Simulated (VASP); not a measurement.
Here is a VASP 6.6.1 calculation.

The input INCAR:

```
  PREC = Accurate
  ENCUT = 520
  EDIFF = 1E-6
  ISMEAR = 0
  SIGMA = 0.05
  LREAL = False
  LASPH = True
  NELM = 100
  ALGO = Normal
  ISIF = 2
  LWAVE = False
  LCHARG = True
  GGA = CA
  LELF = True
  LVHAR = True
  NBANDS = 19
```

Contents of KPOINTS:

```
Automatic mesh
0
Gamma
  18 18 10
```

The input POSCAR:

```
Zn
1.0
    2.5515602090      0.0000000000      0.0000000000
   -1.2757801045      2.2097159603      0.0000000000
    0.0000000000      0.0000000000      4.8488742933
Zn
2
Direct
    0.3333333333      0.6666666667      0.7500000000
    0.6666666667      0.3333333333      0.2500000000
```

Potentials or basis: VASP PAW LDA potentials, release 64 (Zn).

Command:

```console
$ cat potpaw_LDA.64/Zn/POTCAR > POTCAR
$ mpirun -np 1 vasp_std > vasp.out
```

Predict the band gap on the k mesh.

zero (bands 12 and 13 overlap by 5.07 eV).

Predict the pressure.

0.7 GPa.

Stress tensor (GPa, compression positive):
```
0.89 0.00 0.00
0.00 0.89 0.00
0.00 0.00 0.37
```

Run time: the LDA single point behind this (2 atoms in its input) took 48 s of wall time on one MPI rank of Intel Xeon Platinum 8488C (Sapphire Rapids). The host was shared, so the time is rough.
